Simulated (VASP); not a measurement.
A run of VASP 6.6.1:

Contents of INCAR:

```
PREC = Accurate ; ENCUT = 840
EDIFF = 1E-6 ; ISMEAR = 0
SIGMA = 0.02 ; LREAL = F
LASPH = T ; NELM = 120
ALGO = Normal ; ISIF = 2
LWAVE = F ; LCHARG = T
GGA = PE ; LELF = T
LVHAR = T ; NBANDS = 43
GGA_COMPAT = F
```

Contents of KPOINTS:

```
regular mesh
0
Gamma
  12 12 4
```

Contents of POSCAR:

```
MgCd2O3
1.0
    3.2385399515      0.0000000000      0.0000000000
   -1.6192699758      2.8046578692      0.0000000000
    0.0000000000      0.0000000000      8.0896072522
Mg Cd O
1 2 3
Direct
    0.0000000000      0.0000000000      0.5000000000
    0.6666666667      0.3333333333      0.8232435534
    0.3333333333      0.6666666667      0.1767564466
    0.3333333333      0.6666666667      0.6413403241
    0.6666666667      0.3333333333      0.3586596759
    0.0000000000      0.0000000000      0.0000000000
```

Potentials or basis: VASP PAW PBE potentials, release 64 (Mg_sv, Cd_sv_GW, O).

Command:

```sh
$ cat potpaw_PBE.64/Mg_sv/POTCAR potpaw_PBE.64/Cd_sv_GW/POTCAR potpaw_PBE.64/O/POTCAR > POTCAR
$ mpirun -np 1 vasp_std > vasp.out
```

Hardware: 1 thread of Intel(R) Xeon(R) Platinum 8375C CPU @ 2.90GHz (Ice Lake), on a shared host.

Q: Estimate the wall time of this run.

A: Wall time 6.4 min on 1 thread of Intel(R) Xeon(R) Platinum 8375C CPU @ 2.90GHz (Ice Lake), with other jobs on the host, peak memory 0.57 GiB. Counts: scf iterations 15, k points 69.
